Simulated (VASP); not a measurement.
MnRh:

```
CELL_PARAMETERS angstrom
3.04400 0.00000 0.00000
0.00000 3.04400 0.00000
0.00000 0.00000 3.04400
ATOMIC_POSITIONS crystal
Mn 0.00000 0.00000 0.00000
Rh 0.50000 0.50000 0.50000
```

Base run:

| Quantity | Value |
| --- | --- |
| Program | VASP 6.6.1 |
| Functional | PBEsol |
| Potentials or basis | VASP PAW PBE potentials, release 64 (Mn_pv, Rh_pv) |
| Cutoff | 500 eV |
| k mesh | 9 × 9 × 9 |
| Occupations | fermi-dirac, width 0.05 eV |
| Spin | collinear spin, ferromagnetic start |
| Starting moments | [4.11, 0.88] μB |
| Fixed moment | 4.8 μB |

Its results: pressure -4.0 GPa; site moments Mn +3.76; Rh +0.80 μB.

Q: The run is repeated on the same cell with these changes: fixed moment from 4.8 μB to 3.8 μB; moments at the start from [4.11, 0.88] to [3.67, 0.43]. What comes out?

A: Pressure -11.9 GPa; site moments Mn +3.36; Rh +0.37 μB.

Caveats: the cell stands under tension; the PAW data sets were made with another functional, which shifts forces and pressure a little; the total moment is fixed, so each spin has its own Fermi level and the state may be an excited one.

Timing: of two timed runs behind this (PBEsol single point; inputs of 2 atoms), the shorter took 47 s of wall time and the longer 69 s, on one MPI rank of Intel Xeon 8481C. Launch command: `mpirun -np 1 vasp_std > vasp.out`. The hosts were shared, so the times are rough.
